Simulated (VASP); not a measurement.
MgZn2O3, 6 atoms in the cell. It takes space group P-3m1 (No. 164, trigonal). The conventional cell has a = 3.053 Å, b = 3.053 Å, c = 7.452 Å, α = 90.00°, β = 90.00°, γ = 120.00°. Within 2.8 Å of Mg (site symmetry -3m) lie 6 O at 2.13 Å. Within 2.9 Å of Zn (site symmetry 3m) lie 6 O at 2.16 to 2.17 Å. O (site symmetry 3m) has 3 Mg at 2.13 Å and 3 Zn at 2.17 Å within 2.8 Å. Within 2.9 Å of O (site symmetry -3m) lie 6 Zn at 2.16 Å. 

| Item | Value |
| --- | --- |
| Program | VASP 6.6.1 |
| Task | single point |
| Functional | PBEsol |
| Potentials or basis | VASP PAW PBE potentials, release 64 (Mg, Zn, O) |
| Cutoff | 600 eV |
| k mesh | 4 × 4 × 2 |
| Occupations | fermi-dirac, width 0.2 eV |
| Spin | no spin polarisation |
| Hubbard terms | Zn d U = 4.0 eV |
| Dipole correction | no |
| Further INCAR settings | ALGO = Normal; EDIFF = 1e-06; NBANDS = 31 |

Potentials or basis: VASP PAW PBE potentials, release 64 (Mg, Zn, O).

Command:

```bash
$ cat potpaw_PBE.64/Mg/POTCAR potpaw_PBE.64/Zn/POTCAR potpaw_PBE.64/O/POTCAR > POTCAR
$ mpirun -np 1 vasp_std > vasp.out
```

Hardware: 1 thread of Intel Xeon 8481C, with other jobs on the host.

Question: How long does it take, and how much memory?

Answer: Run time: 21 s on 1 thread of Intel Xeon 8481C, on a shared host, peak memory 0.18 GiB. Counts: scf iterations 15, k points 8.
